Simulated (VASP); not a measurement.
# Yb3InC (Pm-3m) in VASP: single point with PBE

Aim: the single point of Yb3InC with PBE.

Everything below comes from runs of VASP 6.6.1. Logs are shortened: lines on timing, memory, paths and dates and some standing lists are left out, and cuts for length are marked.

### Step 1. The cell of the first run

It takes space group Pm-3m (No. 221, cubic). The conventional cell has a = 5.063 Å, b = 5.063 Å, c = 5.063 Å, α = 90.00°, β = 90.00°, γ = 90.00°. Within 3.3 Å of Yb (site symmetry 4/mmm) lie 2 C at 2.53 Å. In (site symmetry m-3m) has 12 Yb at 3.58 Å and 8 C at 4.38 Å within 4.7 Å. Within 3.3 Å of C (site symmetry m-3m) lie 6 Yb at 2.53 Å.

### Step 2. Single point, PBE, collinear spin, ferromagnetic start

INCAR reads:

```
ALGO = All
EDIFF = 1E-6
ENCUT = 800
GGA = PE
GGA_COMPAT = False
ISEARCH = 1
ISIF = 2
ISMEAR = -1
ISPIN = 2
KPAR = 4
LASPH = True
LCHARG = False
LMAXMIX = 6
LORBIT = 11
LREAL = False
LWAVE = False
MAGMOM = 1 1 1 0 0
NBANDS = 56
NELM = 300
PREC = Accurate
SIGMA = 0.05
```

KPOINTS reads:

```
k-points
0
Gamma
  5 5 5
```

POSCAR reads:

```
Yb3InC
1.0
    5.0632470000      0.0000000000      0.0000000000
    0.0000000000      5.0632470000      0.0000000000
    0.0000000000      0.0000000000      5.0632470000
Yb In C
3 1 1
Direct
    0.0000000000      0.5000000000      0.5000000000
    0.5000000000      0.5000000000      0.0000000000
    0.5000000000      0.0000000000      0.5000000000
    0.0000000000      0.0000000000      0.0000000000
    0.5000000000      0.5000000000      0.5000000000
```

Potentials or basis: VASP PAW PBE potentials, release 64 (Yb, In_d, C).

Launch:

```bash
cat potpaw_PBE.64/Yb/POTCAR potpaw_PBE.64/In_d/POTCAR potpaw_PBE.64/C/POTCAR > POTCAR
mpirun -np 4 vasp_std > vasp.out
```

OUTCAR:

```text
EDIFF = 1E-6
   ENCUT = 800
   GGA = PE
   ISIF = 2
   ISMEAR = -1
   ISPIN = 2
   LASPH = True
   LORBIT = 11
   LREAL = False
   NELM = 300
   PREC = Accurate

 ion  position               nearest neighbor table
   1  0.000  0.500  0.500-   5 2.53   5 2.53   4 3.58   2 3.58   2 3.58   4 3.58   3 3.58   4 3.58
                             4 3.58   2 3.58   3 3.58   3 3.58   2 3.58   3 3.58
   2  0.500  0.500  0.000-   5 2.53   5 2.53   4 3.58   1 3.58   1 3.58   3 3.58   3 3.58   3 3.58
                             4 3.58   3 3.58   1 3.58   4 3.58   1 3.58   4 3.58
   3  0.500  0.000  0.500-   5 2.53   5 2.53   4 3.58   1 3.58   2 3.58   4 3.58   1 3.58   2 3.58
                             2 3.58   2 3.58   1 3.58   4 3.58   4 3.58   1 3.58
   4  0.000  0.000  0.000-   1 3.58   2 3.58   3 3.58   1 3.58   3 3.58   1 3.58   2 3.58   1 3.58
                             2 3.58   3 3.58   3 3.58   2 3.58
   5  0.500  0.500  0.500-   1 2.53   2 2.53   3 2.53   2 2.53   3 2.53   1 2.53

  LATTYP: Found a simple cubic cell.
 ALAT       =     5.0632470000

  Lattice vectors:

 A1 = (   5.0632470000,   0.0000000000,   0.0000000000)
 A2 = (   0.0000000000,   5.0632470000,   0.0000000000)
 A3 = (   0.0000000000,   0.0000000000,   5.0632470000)

Analysis of symmetry for initial positions (statically):
=====================================================================
 Subroutine PRICEL returns:
 Original cell was already a primitive cell.

 Routine SETGRP: Setting up the symmetry group for a
 simple cubic supercell.

 Subroutine GETGRP returns: Found 48 space group operations
 (whereof 48 operations were pure point group operations)
 out of a pool of 48 trial point group operations.

The static configuration has the point symmetry O_h .

Analysis of symmetry for dynamics (positions and initial velocities):
=====================================================================
 Subroutine PRICEL returns:
 Original cell was already a primitive cell.

 Routine SETGRP: Setting up the symmetry group for a
 simple cubic supercell.

 Subroutine GETGRP returns: Found 48 space group operations
 (whereof 48 operations were pure point group operations)
 out of a pool of 48 trial point group operations.

The dynamic configuration has the point symmetry O_h .

Analysis of structural, dynamic, and magnetic symmetry:
=====================================================================
 Subroutine PRICEL returns:
 Original cell was already a primitive cell.

 Routine SETGRP: Setting up the symmetry group for a
 simple cubic supercell.

 Subroutine GETGRP returns: Found 48 space group operations
 (whereof 48 operations were pure point group operations)
 out of a pool of 48 trial point group operations.

The overall configuration has the point symmetry O_h .

 Subroutine INISYM returns: Found 48 space group operations
 (whereof 48 operations are pure point group operations),
 and found     1 'primitive' translations

----------------------------------------------------------------------------------------

                                     Primitive cell

  volume of cell :     129.8038

  direct lattice vectors                    reciprocal lattice vectors
     5.063247000  0.000000000  0.000000000     0.197501722  0.000000000  0.000000000
     0.000000000  5.063247000  0.000000000     0.000000000  0.197501722  0.000000000
     0.000000000  0.000000000  5.063247000     0.000000000  0.000000000  0.197501722

  length of vectors
     5.063247000  5.063247000  5.063247000     0.197501722  0.197501722  0.197501722

  position of ions in fractional coordinates (direct lattice)
     0.000000000  0.500000000  0.500000000
     0.500000000  0.500000000  0.000000000
     0.500000000  0.000000000  0.500000000
     0.000000000  0.000000000  0.000000000
     0.500000000  0.500000000  0.500000000

  ion indices of the primitive-cell ions
   primitive index   ion index
                 1           1
                 2           2
                 3           3
                 4           4
                 5           5

----------------------------------------------------------------------------------------

[... 35 lines left out ...]
  0.400000  0.400000  0.400000      8.000000
   k-points           NKPTS =     10   k-points in BZ     NKDIM =     10   number of bands    NBANDS=     56
   number of dos      NEDOS =    301   number of ions     NIONS =      5
   total plane-waves  NPLWV = 110592
   dimension x,y,z NGX =    48 NGY =   48 NGZ =   48
   dimension x,y,z NGXF=    96 NGYF=   96 NGZF=   96
   ions per type =               3   1   1
   NGX,Y,Z   is equivalent  to a cutoff of  15.76, 15.76, 15.76 a.u.
   NGXF,Y,Z  is equivalent  to a cutoff of  31.52, 31.52, 31.52 a.u.
 SYSTEM =  unknown system
   PREC   = accura    normal or accurate (medium, high low for compatibility)
   ISTART =      0    job   : 0-new  1-cont  2-samecut
   ICHARG =      2    charge: 1-file 2-atom 10-const
   ISPIN  =      2    spin polarized calculation?
   LNONCOLLINEAR =      F non collinear calculations
   LSORBIT =      F    spin-orbit coupling
   LASPH  =      T    aspherical Exc in radial PAW
   ENCUT  =  800.0 eV  58.80 Ry    7.67 a.u.  11.68 11.68 11.68*2*pi/ulx,y,z
   NELM   =    300;   NELMIN=  2; NELMDL= -5     # of ELM steps
   EDIFF  = 0.1E-05   stopping-criterion for ELM
   LREAL  =      F    real-space projection
   EDIFFG = 0.1E-04   stopping-criterion for IOM
   NSW    =      0    number of steps for IOM
   IBRION =     -1    ionic relax: 0-MD 1-quasi-New 2-CG
   NFREE  =      0    steps in history (QN), initial steepest desc. (CG)
   ISIF   =      2    stress and relaxation
   ISYM   =      2    0-nonsym 1-usesym 2-fastsym
   POTIM  = 0.5000    time-step for ionic-motion
   TEBEG  =    0.0;   TEEND  =   0.0 temperature during run
   PSTRESS=    0.0 pullay stress
   NELECT =      89.0000    total number of electrons
   NUPDOWN=      -1.0000    fix difference up-down
   EMIN   =  10.00;   EMAX   =-10.00  energy-range for DOS
   EFERMI =   0.00;   METHOD = LEGACY
   ISMEAR =    -1;   SIGMA  =   0.05  broadening in eV -4-tet -1-fermi 0-gaus
   EFERMI_NEDOS =   21; number of points for ismear=-14 and -15
   IALGO  =     58    algorithm
   IMIX   =      4    mixing-type and parameters
     AMIX     =   0.40;   BMIX     =  1.00
     AMIX_MAG =   1.60;   BMIX_MAG =  1.00
  volume/ion in A,a.u.               =      25.96       175.19
  Fermi-wavevector in a.u.,A,eV,Ry     =   1.443585  2.727980 28.353696  2.083938
  Thomas-Fermi vector in A             =   2.561976
   LORBIT       =     11    0 simple, 1 ext, 2 COOP (PROOUT), +10 PAW based schemes
   GGA     = PE    functional components
   LHFCALC =     F    Hartree Fock is set to
   AEXX    =    0.0000 exact exchange contribution
   IVDW    =     0    specifies the selected vdW correction
   LEPSILON=     F    determine dielectric tensor
   LRPA    =     F    only Hartree local field effects (RPA)
 spin polarized calculation
  energy-cutoff  :      800.00
  volume of cell :      129.80
 maximum number of plane-waves:      6691
 NGX is ok and might be reduce to    48

 number of electron      88.9999996 magnetization       0.0010109

 number of electron      88.9999996 magnetization      -0.0059718

 Free energy of the ion-electron system (eV)
  ---------------------------------------------------
  ext. energy  EPLUGINS =         0.00000000
  ---------------------------------------------------
  free energy    TOTEN  =       -23.40538846 eV

  energy without entropy =      -23.29545043  energy(sigma->0) =      -23.35041945

 E-fermi :   2.6877     XC(G=0): -10.0992

 val. band max:        2.6818085833   @ k =   0.4000   0.0000   0.0000
 cond. band min:       2.7205109965   @ k =   0.2000   0.0000   0.0000
 fundamental gap:      0.0387024132
 Fermi energy:         2.6877384089

 spin component 1

 k-point     1 :       0.0000    0.0000    0.0000
  band No.  band energies     occupation
      1     -48.7088      1.00000
      2     -48.6824      1.00000
      3     -48.6824      1.00000
      4     -21.1337      1.00000
      5     -21.1337      1.00000
      6     -21.1337      1.00000
[... 579 lines left out ...]
     55       7.9125      0.00000
     56       8.6386      0.00000
 Fermi energy:         2.6877384089

 spin component 2

 k-point     1 :       0.0000    0.0000    0.0000
  band No.  band energies     occupation
      1     -48.7094      1.00000
      2     -48.6829      1.00000
      3     -48.6829      1.00000
      4     -21.1340      1.00000
      5     -21.1340      1.00000
      6     -21.1340      1.00000
[... 579 lines left out ...]
     55       7.8218      0.00000
     56       8.6330      0.00000

------------------------ aborting loop because EDIFF is reached ----------------------------------------

  FORCE on cell =-STRESS in cart. coord.  units (eV):
  Direction    XX          YY          ZZ          XY          YZ          ZX
  --------------------------------------------------------------------------------------
  -------------------------------------------------------------------------------------
  Total       -2.9751457     -2.9751457     -2.9751457      0.0000000      0.0000000     -0.0000000
  in kB      -36.7224356    -36.7224356    -36.7224356      0.0000000      0.0000000     -0.0000000
  external PRESSURE =     -36.7224356 kB  Pullay stress =       0.0000000 kB

 VOLUME and BASIS-vectors are now :
 -----------------------------------------------------------------------------
  energy-cutoff  :      800.00
  volume of cell :      129.80
      direct lattice vectors                 reciprocal lattice vectors
     5.063247000  0.000000000  0.000000000     0.197501722  0.000000000  0.000000000
     0.000000000  5.063247000  0.000000000     0.000000000  0.197501722  0.000000000
     0.000000000  0.000000000  5.063247000     0.000000000  0.000000000  0.197501722

 POSITION                                       TOTAL-FORCE (eV/Angst)
 -----------------------------------------------------------------------------------
      0.00000      2.53162      2.53162         0.000000      0.000000      0.000000
      2.53162      2.53162      0.00000         0.000000      0.000000      0.000000
      2.53162      0.00000      2.53162         0.000000      0.000000      0.000000
      0.00000      0.00000      0.00000         0.000000      0.000000      0.000000
      2.53162      2.53162      2.53162         0.000000      0.000000      0.000000
 -----------------------------------------------------------------------------------
    total drift:                                0.000000      0.000000     -0.000000

  FREE ENERGIE OF THE ION-ELECTRON SYSTEM (eV)
  ---------------------------------------------------
  free  energy   TOTEN  =       -23.4053884640 eV

  energy  without entropy=      -23.2954704650  energy(sigma->0) =      -23.35042946

 total charge

# of ion       s       p       d       f       tot
--------------------------------------------------
    1        2.162   6.048   0.368  13.502  22.079
    2        2.162   6.048   0.368  13.502  22.079
    3        2.162   6.048   0.368  13.502  22.079
    4        0.903   0.661   9.810   0.000  11.374
    5        0.886   1.363   0.000   0.000   2.249
--------------------------------------------------
tot          8.274  20.166  10.914  40.506  79.860

 magnetization (x)

# of ion       s       p       d       f       tot
--------------------------------------------------
    1       -0.000  -0.000  -0.000  -0.001  -0.001
    2       -0.000  -0.000  -0.000  -0.001  -0.001
    3       -0.000  -0.000  -0.000  -0.001  -0.001
    4       -0.000  -0.000   0.000   0.000  -0.000
    5       -0.000  -0.001   0.000   0.000  -0.001
--------------------------------------------------
tot         -0.000  -0.001  -0.000  -0.003  -0.005
```

Wall time 7.4 min (4 MPI ranks of Intel Xeon Platinum 8488C (Sapphire Rapids), shared host); peak memory 0.77 GiB.

What came out:

| Quantity | Value |
| --- | --- |
| Free energy | -23.4054 eV |
| Pressure | -3.7 GPa |
| Net moment | -0.01 μB per cell |
| Valence electrons inside the program's atomic spheres | Yb 22.08; In 11.37; C 2.25 |

Levels at points of the mesh, in eV from the Fermi level:
Spin up:
```
           k point  band 41  band 42  band 43  band 44  band 45  band 46  band 47  band 48
(0.00, 0.00, 0.00)     0.08     0.08     0.08     0.12     0.12     1.22     1.19     1.19
```
Spin down:
```
           k point  band 41  band 42  band 43  band 44  band 45  band 46  band 47  band 48
(0.00, 0.00, 0.00)     0.08     0.08     0.08     0.12     0.12     1.21     1.26     1.20
```

Caveat: the cell stands under tension; spin-orbit coupling is left out, which moves the levels of the heavy elements.
